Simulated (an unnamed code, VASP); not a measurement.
Two plane-wave programs on BN

```
B N
1.0
     2.49747    0.00000    0.00000
    -1.24873    2.16287    0.00000
     0.00000    0.00000    4.13258
B N
2 2
Direct
  0.33333 0.66667 0.99991
  0.66667 0.33333 0.49991
  0.33333 0.66667 0.37409
  0.66667 0.33333 0.87409
```

Change from the starting cell: strained cell.

Alike in both runs: functional LDA; k mesh 9 × 9 × 6; occupations gaussian, width 0.02 eV; no spin polarisation.

The unnamed code relaxed the structure, and its values are those at the end. VASP's run is a single point on that final structure, the one shown.

|  | VASP | unnamed code |
| --- | --- | --- |
| version | VASP 6.6.1 | unnamed code |
| potentials or method | VASP PAW LDA potentials, release 64 (B_h, N_h), cutoff 910 eV | scalar-relativistic, plane waves, PAW |
| valence electrons in the cell | 16 | 16 |

```tsv
	VASP	unnamed code	unnamed code less VASP
gap on the k mesh at the Fermi level (eV)	4.84	4.86	+0.015
least direct gap on the mesh (eV)	8.42	8.42	+0.002
```

LDA's correlation is that of Perdew and Zunger in VASP and of Perdew and Wang (1992) in the unnamed code. The unnamed code's warnings: stress scf threshold loose.

Noted on VASP's run: the cutoff is short for stress, so the pressure is rough.

Run times:

- unnamed code: 1.2 s of wall time on 4 threads of an Arm Neoverse V2, started by `dft run input.yaml --threads 4 --pin off --max-ram 10240MiB --backend cpu --events-out ev --progress --plain --runs-dir out`.

Each run was timed once on a host shared with other jobs, which can slow it. The unnamed code's time covers its whole relaxation, of 3 steps. The unnamed code was a development build. These times show the scale of the cost.
